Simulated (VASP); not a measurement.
Wanted: the native input for a VASP 6.6.1 run.

```yaml
Task: relaxation of cell and atoms
Functional: PBE
Potentials_or_basis: VASP PAW PBE potentials, release 64 (Ga_d, H)
Cutoff: 600 eV
k_mesh: 6 × 6 × 6
Occupations: gaussian, width 0.1 eV
Spin: no spin polarisation
Dipole_correction: no
Further_INCAR_settings: ALGO = Normal; EDIFF = 1e-06; IBRION = 2; EDIFFG = -0.04; NSW = 90; ISIF = 3
```

The structure of GaH3 lies in POSCAR:

```
GaH3
1.0
    3.2702128868      0.0000000000      0.0000000000
    0.0000000000      3.2702128868      0.0000000000
    0.0000000000      0.0000000000      3.2702128868
Ga H
1 3
Direct
    0.0000000000      0.0000000000      0.0000000000
    0.0000000000      0.5000000000      0.5000000000
    0.5000000000      0.0000000000      0.5000000000
    0.5000000000      0.5000000000      0.0000000000
```

One way to write it, as run:

INCAR

```
SYSTEM = GaH3
  PREC = Accurate
  ENCUT = 600
  EDIFF = 1E-6
  ISMEAR = 0
  SIGMA = 0.1
  LREAL = .FALSE.
  LASPH = .TRUE.
  NELM = 80
  ALGO = Normal
  ISIF = 3
  LWAVE = .FALSE.
  LCHARG = .FALSE.
  GGA = PE
  IBRION = 2
  NSW = 90
  EDIFFG = -0.04
```

KPOINTS

```
regular mesh
0
G
  6 6 6
  0 0 0
```

Potentials or basis: VASP PAW PBE potentials, release 64 (Ga_d, H).

Command:

```sh
$ cat potpaw_PBE.64/Ga_d/POTCAR potpaw_PBE.64/H/POTCAR > POTCAR
$ mpirun -np 1 vasp_std > vasp.out
```

Results of the run:

```
Relaxed volume                        : 6.89 Å³/atom
Relaxed cell                          : a = 3.020 Å, b = 3.020 Å, c = 3.020 Å, α = 90.00°, β = 90.00°, γ = 90.00°
Space group after relaxing (to 0.1 Å) : Pm-3m (No. 221)
Energy gained by relaxing             : 79.2 meV/atom
Ionic steps                           : 4
Pressure after relaxing               : 0.0 GPa
Band gap on the k mesh                : zero (bands 8 and 9 overlap by 5.17 eV)
```

Caveat: the volume moved by over 15 % at a fixed basis, so the end points are rough.

Wall time 37 s on 1 thread of AMD EPYC 7R43 64-Core Processor (Zen 3), with other jobs on the host, peak memory 0.14 GiB.
